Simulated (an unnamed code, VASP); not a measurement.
# One calculation of Nb2SiO3, two programs

```
Nb Si O
1.0
     4.19336    0.00000    0.00000
    -2.09668    3.63156    0.00000
     0.00000    0.00000    7.20609
Nb Si O
2 1 3
Cartesian
  0.0000 0.0000 2.4829
  0.0000 0.0000 4.7232
  0.0000 0.0000 0.0000
  2.0967 0.0000 3.6030
  -1.0483 1.8158 3.6030
  1.0483 1.8158 3.6030
```

Alike in both runs: functional PBE; k mesh 4 × 4 × 2; occupations gaussian, width 0.15 eV; no spin polarisation.

The unnamed code relaxed the structure, and its values are those at the end. VASP's run is a single point on that final structure, the one shown.

```csv
,VASP,unnamed code
version,VASP 6.6.1,unnamed code
potentials or method,"VASP PAW PBE potentials, release 64 (Nb_sv, Si, O)","scalar-relativistic, plane waves, PAW"
plane-wave cutoff (eV),520,420
valence electrons in the cell,48,48
```

The unnamed code gave:

- gap on the k mesh at the Fermi level (eV): none
- pressure (GPa): 0.0

Problem. What did VASP give for the same quantities?

Solution. gap on the k mesh at the Fermi level (eV): none; pressure (GPa): -0.1.

A gap of «none» marks a metal or a gap that the smearing closes.

The k mesh is coarse, so the values compare programs but aren't converged.

Time and hardware:

- unnamed code: 9.3 s of wall time on 1 thread of an AMD EPYC 9R45 (Zen 5), started by `dft run input.yaml --threads 1 --pin off --max-ram 2560MiB --backend cpu --events-out ev --progress --plain --runs-dir out`.

Each run was timed once on a host shared with other jobs, which can slow it. The unnamed code's time covers its whole relaxation, of 10 steps. The unnamed code was a development build.
